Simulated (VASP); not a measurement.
# AlRu (Pm-3m) in VASP: further runs

Runs on AlRu. Level: r2SCAN. Tasks: single point.

All numbers are computed with VASP 6.6.1; they aren't measurements. Logs are shortened: lines on timing, memory, paths and dates and some standing lists are left out, and cuts for length are marked.

**1. The cell of the first run**

The structure is cubic, space group Pm-3m (No. 221). Conventional cell: a = 2.848 Å, b = 2.848 Å, c = 2.848 Å, α = 90.00°, β = 90.00°, γ = 90.00°. Within 3.3 Å of Al (site symmetry m-3m) lie 8 Ru at 2.47 Å and 6 Al at 2.85 Å. Ru (site symmetry m-3m) has 8 Al at 2.47 Å and 6 Ru at 2.85 Å within 3.3 Å.

**2. Single point, r2SCAN (equal strain along all axes, cell held: -4.5 %)**

POSCAR

```
AlRu
1.0
    2.8482831452      0.0000000000      0.0000000000
    0.0000000000      2.8482831452      0.0000000000
    0.0000000000      0.0000000000      2.8482831452
Al Ru
1 1
Direct
    0.0000000000      0.0000000000      0.0000000000
    0.5000000000      0.5000000000      0.5000000000
```

INCAR.step1

```
PREC = Accurate
ENCUT = 520
ISMEAR = 0
SIGMA = 0.1
LREAL = False
LASPH = True
NELM = 80
NBANDS = 16
GGA = PE
ALGO = Normal
EDIFF = 1E-4
LWAVE = True
LCHARG = False
```

INCAR.step2

```
PREC = Accurate
ENCUT = 520
EDIFF = 1E-6
ISMEAR = 0
SIGMA = 0.1
LREAL = False
LASPH = True
NELM = 80
ALGO = Normal
ISIF = 2
LWAVE = False
LCHARG = True
METAGGA = R2SCAN
LMIXTAU = True
LELF = True
LVHAR = True
NBANDS = 16
ISTART = 1
```

KPOINTS

```
Automatic mesh
0
Gamma
  18 18 18
```

Potentials or basis: VASP PAW PBE potentials, release 64 (Al, Ru_pv).

Launch:

```sh
cat potpaw_PBE.64/Al/POTCAR potpaw_PBE.64/Ru_pv/POTCAR > POTCAR
cp INCAR.step1 INCAR
mpirun -np 1 vasp_std > vasp.out
cp INCAR.step2 INCAR
mpirun -np 1 vasp_std > vasp.out
```

OUTCAR:

```text
PREC = Accurate
   ENCUT = 520
   EDIFF = 1E-6
   ISMEAR = 0
   LREAL = False
   LASPH = True
   NELM = 80
   ISIF = 2
   METAGGA = R2SCAN
   ISTART = 1

 ion  position               nearest neighbor table
   1  0.000  0.000  0.000-   2 2.47   2 2.47   2 2.47   2 2.47   2 2.47   2 2.47   2 2.47   2 2.47

   2  0.500  0.500  0.500-   1 2.47   1 2.47   1 2.47   1 2.47   1 2.47   1 2.47   1 2.47   1 2.47

  LATTYP: Found a simple cubic cell.
 ALAT       =     2.8482831452

  Lattice vectors:

 A1 = (   2.8482831452,   0.0000000000,   0.0000000000)
 A2 = (   0.0000000000,   2.8482831452,   0.0000000000)
 A3 = (   0.0000000000,   0.0000000000,   2.8482831452)

Analysis of symmetry for initial positions (statically):
=====================================================================
 Subroutine PRICEL returns:
 Original cell was already a primitive cell.

 Routine SETGRP: Setting up the symmetry group for a
 simple cubic supercell.

 Subroutine GETGRP returns: Found 48 space group operations
 (whereof 48 operations were pure point group operations)
 out of a pool of 48 trial point group operations.

The static configuration has the point symmetry O_h .

Analysis of symmetry for dynamics (positions and initial velocities):
=====================================================================
 Subroutine PRICEL returns:
 Original cell was already a primitive cell.

 Routine SETGRP: Setting up the symmetry group for a
 simple cubic supercell.

 Subroutine GETGRP returns: Found 48 space group operations
 (whereof 48 operations were pure point group operations)
 out of a pool of 48 trial point group operations.

The dynamic configuration has the point symmetry O_h .

 Subroutine INISYM returns: Found 48 space group operations
 (whereof 48 operations are pure point group operations),
 and found     1 'primitive' translations

----------------------------------------------------------------------------------------

                                     Primitive cell

  volume of cell :      23.1073

  direct lattice vectors                    reciprocal lattice vectors
     2.848283145  0.000000000  0.000000000     0.351088691  0.000000000  0.000000000
     0.000000000  2.848283145  0.000000000     0.000000000  0.351088691  0.000000000
     0.000000000  0.000000000  2.848283145     0.000000000  0.000000000  0.351088691

  length of vectors
     2.848283145  2.848283145  2.848283145     0.351088691  0.351088691  0.351088691

[... 80 lines left out ...]
   EDIFF  = 0.1E-05   stopping-criterion for ELM
   LREAL  =      F    real-space projection
   EDIFFG = 0.1E-04   stopping-criterion for IOM
   NSW    =      0    number of steps for IOM
   IBRION =     -1    ionic relax: 0-MD 1-quasi-New 2-CG
   NFREE  =      0    steps in history (QN), initial steepest desc. (CG)
   ISIF   =      2    stress and relaxation
   ISYM   =      2    0-nonsym 1-usesym 2-fastsym
   POTIM  = 0.5000    time-step for ionic-motion
   TEBEG  =    0.0;   TEEND  =   0.0 temperature during run
   PSTRESS=    0.0 pullay stress
   NELECT =      17.0000    total number of electrons
   NUPDOWN=      -1.0000    fix difference up-down
   EMIN   =  10.00;   EMAX   =-10.00  energy-range for DOS
   EFERMI =   0.00;   METHOD = LEGACY
   ISMEAR =     0;   SIGMA  =   0.10  broadening in eV -4-tet -1-fermi 0-gaus
   EFERMI_NEDOS =   21; number of points for ismear=-14 and -15
   IALGO  =     38    algorithm
   IMIX   =      4    mixing-type and parameters
     AMIX     =   0.40;   BMIX     =  1.00
     AMIX_MAG =   1.60;   BMIX_MAG =  1.00
  volume/ion in A,a.u.               =      11.55        77.97
  Fermi-wavevector in a.u.,A,eV,Ry     =   1.477887  2.792802 29.717176  2.184151
  Thomas-Fermi vector in A             =   2.592236
   LORBIT       =      0    0 simple, 1 ext, 2 COOP (PROOUT), +10 PAW based schemes
   METAGGA = R2SCAN    functional components
   LHFCALC =     F    Hartree Fock is set to
   AEXX    =    0.0000 exact exchange contribution
   IVDW    =     0    specifies the selected vdW correction
   LEPSILON=     F    determine dielectric tensor
   LRPA    =     F    only Hartree local field effects (RPA)
 non-spin polarized calculation
 Gauss-broadening in eV      SIGMA  =   0.10
  energy-cutoff  :      520.00
  volume of cell :       23.11
 maximum number of plane-waves:       639
 NGX is ok and might be reduce to    24

 number of electron      17.0000002 magnetization

 Free energy of the ion-electron system (eV)
  ---------------------------------------------------
  ext. energy  EPLUGINS =         0.00000000
  ---------------------------------------------------
  free energy    TOTEN  =       -33.22013537 eV

  energy without entropy =      -33.21487677  energy(sigma->0) =      -33.21750607

 E-fermi :  12.7869     XC(G=0): -14.4618

 val. band max:       12.7826875806   @ k =   0.2778   0.1111   0.0556
 cond. band min:      12.7914080944   @ k =   0.5000   0.3889   0.1111
 fundamental gap:      0.0087205138
 Fermi energy:        12.7868922999

 k-point     1 :       0.0000    0.0000    0.0000
  band No.  band energies     occupation
      1     -30.3325      2.00000
      2     -30.3325      2.00000
      3     -30.3325      2.00000
      4       1.7248      2.00000
      5       8.1753      2.00000
      6       8.1753      2.00000
[... 433 lines left out ...]
      3     -30.3023      2.00000
      4       4.2668      2.00000
      5       8.2443      2.00000
      6       9.0894      2.00000
[... 8 lines left out ...]
     15      29.1038      0.00000
     16      29.6082      0.00000

 [... further k-points ...]

------------------------ aborting loop because EDIFF is reached ----------------------------------------

  FORCE on cell =-STRESS in cart. coord.  units (eV):
  Direction    XX          YY          ZZ          XY          YZ          ZX
  --------------------------------------------------------------------------------------
  -------------------------------------------------------------------------------------
  Total        5.9953521      5.9953521      5.9953521     -0.0000000     -0.0000000      0.0000000
  in kB      415.6959564    415.6959564    415.6959564     -0.0000000     -0.0000000      0.0000000
  external PRESSURE =     415.6959564 kB  Pullay stress =       0.0000000 kB

 VOLUME and BASIS-vectors are now :
 -----------------------------------------------------------------------------
  energy-cutoff  :      520.00
  volume of cell :       23.11
      direct lattice vectors                 reciprocal lattice vectors
     2.848283145  0.000000000  0.000000000     0.351088691  0.000000000  0.000000000
     0.000000000  2.848283145  0.000000000     0.000000000  0.351088691  0.000000000
     0.000000000  0.000000000  2.848283145     0.000000000  0.000000000  0.351088691

 POSITION                                       TOTAL-FORCE (eV/Angst)
 -----------------------------------------------------------------------------------
      0.00000      0.00000      0.00000         0.000000      0.000000      0.000000
      1.42414      1.42414      1.42414         0.000000      0.000000      0.000000
 -----------------------------------------------------------------------------------
    total drift:                                0.000000     -0.000000     -0.000000

  FREE ENERGIE OF THE ION-ELECTRON SYSTEM (eV)
  ---------------------------------------------------
  free  energy   TOTEN  =       -33.2201353704 eV

  energy  without entropy=      -33.2148767704  energy(sigma->0) =      -33.21750607
```

OUTCAR.step1:

```text
PREC = Accurate
   ENCUT = 520
   ISMEAR = 0
   LREAL = False
   LASPH = True
[... 679 lines left out ...]
      0.00000      0.00000      0.00000         0.000000      0.000000      0.000000
      1.42414      1.42414      1.42414         0.000000      0.000000      0.000000
 -----------------------------------------------------------------------------------
    total drift:                                0.000000     -0.000000     -0.000000

  FREE ENERGIE OF THE ION-ELECTRON SYSTEM (eV)
  ---------------------------------------------------
  free  energy   TOTEN  =       -13.7653376598 eV

  energy  without entropy=      -13.7597442572  energy(sigma->0) =      -13.76254096
```

OSZICAR.step1:

```text
N       E                     dE             d eps       ncg     rms          rms(c)
DAV:   1     0.121083583619E+03    0.12108E+03   -0.91461E+03  7120   0.101E+03
DAV:   2    -0.125179500166E+02   -0.13360E+03   -0.12765E+03  8360   0.304E+02
DAV:   3    -0.144505072997E+02   -0.19326E+01   -0.19272E+01  9512   0.381E+01
DAV:   4    -0.144629246770E+02   -0.12417E-01   -0.12411E-01  8160   0.325E+00
DAV:   5    -0.144630852723E+02   -0.16060E-03   -0.16055E-03  8496   0.362E-01    0.170E+01
DAV:   6    -0.138209262385E+02    0.64216E+00   -0.19899E+00  7608   0.159E+01    0.337E+00
DAV:   7    -0.137798929416E+02    0.41033E-01   -0.96573E-02  7560   0.360E+00    0.296E+00
DAV:   8    -0.137654237117E+02    0.14469E-01   -0.10465E-02  8480   0.855E-01    0.211E-01
DAV:   9    -0.137653376598E+02    0.86052E-04   -0.26562E-04  8528   0.156E-01
   1 F= -.13765338E+02 E0= -.13762541E+02  d E =-.559340E-02
```

Run time: 2.9 min. Hardware: 1 thread of Intel Xeon Platinum 8375C at 2.90GHz (Ice Lake), shared host; peak memory 0.2 GiB.

Results:

| Item | Value |
| --- | --- |
| Free energy | -33.2201 eV |
| Pressure | 41.6 GPa |
| Band gap on the k mesh | zero (an odd number of electrons rules out a gap without spin polarisation) |

Caveat: the cell differs from its parent crystal (equal strain along all axes, cell held: -4.5 %); the cell stands under pressure; the PAW data sets were made with another functional, which shifts forces and pressure a little.

(Part 1 of 2 ends here.)
